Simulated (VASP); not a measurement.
A run of VASP 6.6.1 is set up as follows.

Contents of INCAR:

```
ALGO = Normal
EDIFF = 1E-6
ENCUT = 500
GGA = PS
GGA_COMPAT = False
ISIF = 2
ISMEAR = -1
IVDW = 13
LASPH = True
LCHARG = True
LELF = True
LREAL = False
LVHAR = True
LWAVE = False
NBANDS = 11
NELM = 120
PREC = Accurate
SIGMA = 0.05
```

File KPOINTS:

```
k-points
0
Gamma
  11 11 11
```

POSCAR

```
Sr
1.0
    0.0000000000      2.6035175856      2.6035175856
    2.6035175856      0.0000000000      2.6035175856
    2.6035175856      2.6035175856      0.0000000000
Sr
1
Direct
    0.0000000000      0.0000000000      0.0000000000
```

Potentials or basis: VASP PAW PBE potentials, release 64 (Sr_sv).

Command:

```bash
$ cat potpaw_PBE.64/Sr_sv/POTCAR > POTCAR
$ mpirun -np 1 vasp_std > vasp.out
```

**Question.** Predict the dispersion energy per atom.

**Answer.** -0.080 eV.

**Question.** Predict the pressure.

**Answer.** 8.4 GPa.

Caveat: the cell stands under pressure; the PAW data sets were made with another functional, which shifts forces and pressure a little.

Run time: the PBEsol+D4 single point behind this took 16 s on one MPI rank of Intel Xeon 8481C. The host was shared, so the time is rough.
